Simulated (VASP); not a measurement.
Input of a VASP 6.6.1 run:

Contents of POSCAR:

```
Fe
1.0
   -1.3650158294      1.3650158294      1.3650158294
    1.3650158294     -1.3650158294      1.3650158294
    1.3650158294      1.3650158294     -1.3650158294
Fe
1
Direct
    0.0000000000      0.0000000000      0.0000000000
```

Contents of INCAR.step1:

```
  PREC = Accurate
  ENCUT = 660
  ISMEAR = -1
  SIGMA = 0.1
  LREAL = F
  LASPH = T
  NELM = 120
  NBANDS = 10
  GGA = PE
  ALGO = Normal
  EDIFF = 1E-5
  LWAVE = T
  LCHARG = F
  GGA_COMPAT = F
```

The input INCAR.step2:

```
  PREC = Accurate
  ENCUT = 660
  EDIFF = 1E-6
  ISMEAR = -1
  SIGMA = 0.1
  LREAL = F
  LASPH = T
  NELM = 120
  ALGO = Normal
  ISIF = 2
  LWAVE = F
  LCHARG = T
  METAGGA = R2SCAN
  LMIXTAU = T
  LELF = T
  LVHAR = T
  NBANDS = 10
  ISTART = 1
  GGA_COMPAT = F
```

Contents of KPOINTS:

```
regular mesh
0
Gamma
  3 3 3
```

Potentials or basis: VASP PAW PBE potentials, release 64 (Fe).

Launch:

```console
$ cat potpaw_PBE.64/Fe/POTCAR > POTCAR
$ cp INCAR.step1 INCAR
$ mpirun -np 1 vasp_std > vasp.out
$ cp INCAR.step2 INCAR
$ mpirun -np 1 vasp_std > vasp.out
```

(1) Estimate the pressure.

(2) Predict the band gap on the k mesh.

Answers

(1) 20.5 GPa.

(2) zero (band 4 reaches 6.99 eV, above the bottom of band 5 at 6.79 eV).

Caveat: the k points lie up to 1.08 Å⁻¹ apart; the PAW data sets were made with another functional, which shifts forces and pressure a little; the run has no spin polarisation.

The r2SCAN single point behind this took 7.8 s on one MPI rank of Intel Xeon Platinum 8559C (Emerald Rapids). The host was shared, so the time is rough.
